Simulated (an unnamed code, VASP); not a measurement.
**Al2Cu in VASP and in the unnamed code**

INCAR

```
SYSTEM = Al2Cu
PREC = Accurate
ENCUT = 600
EDIFF = 1E-7
ISMEAR = 0
SIGMA = 0.1
LREAL = .FALSE.
LASPH = .TRUE.
NELM = 80
ALGO = Fast
ISIF = 3
LWAVE = .FALSE.
LCHARG = .FALSE.
GGA = PE
IBRION = 2
NSW = 100
EDIFFG = -0.01
```

File KPOINTS:

```
Automatic mesh
0
G
  12 12 12
  0 0 0
```

File POSCAR:

```
Al2Cu
1.0
   -2.0163797394      2.0163797394      2.9672591334
    2.0163797394     -2.0163797394      2.9672591334
    2.0163797394      2.0163797394     -2.9672591334
Al Cu
2 1
Direct
    0.2500000000      0.7500000000      0.5000000000
    0.7500000000      0.2500000000      0.5000000000
    0.5000000000      0.5000000000      0.0000000000
```

Input for the unnamed code:

```yaml
crystal:
  lattice:
    - [-2.0163797394, 2.0163797394, 2.9672591334]
    - [2.0163797394, -2.0163797394, 2.9672591334]
    - [2.0163797394, 2.0163797394, -2.9672591334]
  atoms:
    - { symbol: Al, position: [0.25, 0.75, 0.5] }
    - { symbol: Al, position: [0.75, 0.25, 0.5] }
    - { symbol: Cu, position: [0.5, 0.5, 0.0] }
basis:
  ecutwfc: 420
kpoints:
  mp_grid: { grid: [12, 12, 12] }
hamiltonian:
  xc: pbe
scf:
  occupations: { method: gaussian, width: 0.1 }
output:
  forces: true
  stress: true
  eigenvalues: true
relax:
  adjacent_minimum: "off"
  f_tol: 0.01
  max_steps: 80
  cell: { stress_tol: 0.05 }
```

Alike in both runs: task relaxation of cell and atoms; functional PBE; k mesh 12 × 12 × 12; occupations gaussian, width 0.1 eV; no spin polarisation.

```csv
,VASP,unnamed code
version,VASP 6.6.1,unnamed code
potentials or method,"VASP PAW PBE potentials, release 64 (Al, Cu)","scalar-relativistic, plane waves, PAW"
plane-wave cutoff (eV),600,420
valence electrons in the cell,17,25
```

The unnamed code gave:

| Quantity | Value |
| --- | --- |
| gap on the k mesh at the Fermi level, each at its own relaxed structure (eV) | none |
| relaxed volume (Å³/atom) | 16.12 |
| relaxed length of the cell vector where the two differ most in proportion (Å) | 4.089 |

Problem. What did VASP give for the same quantities?

Solution. gap on the k mesh at the Fermi level, each at its own relaxed structure (eV): none; relaxed volume (Å³/atom): 16.15; relaxed length of the cell vector where the two differ most in proportion (Å): 4.092.

A gap of «none» marks a metal or a gap that the smearing closes. VASP's potentials hold 17 valence electrons a cell and the unnamed code's 25, so a difference there can come from the potentials and not from the codes.

Cost of the runs:

- unnamed code: 18 s of wall time on 1 thread of an AMD EPYC 9R45 (Zen 5), started by `dft run input.yaml --threads 1 --pin off --max-ram 2560MiB --backend cpu --events-out ev --progress --plain --runs-dir out`.

Each time is that of a single run on a host shared with other jobs, which can slow it. The unnamed code's time covers its whole relaxation, of 6 steps. The unnamed code was a development build. These times show the scale of the cost.
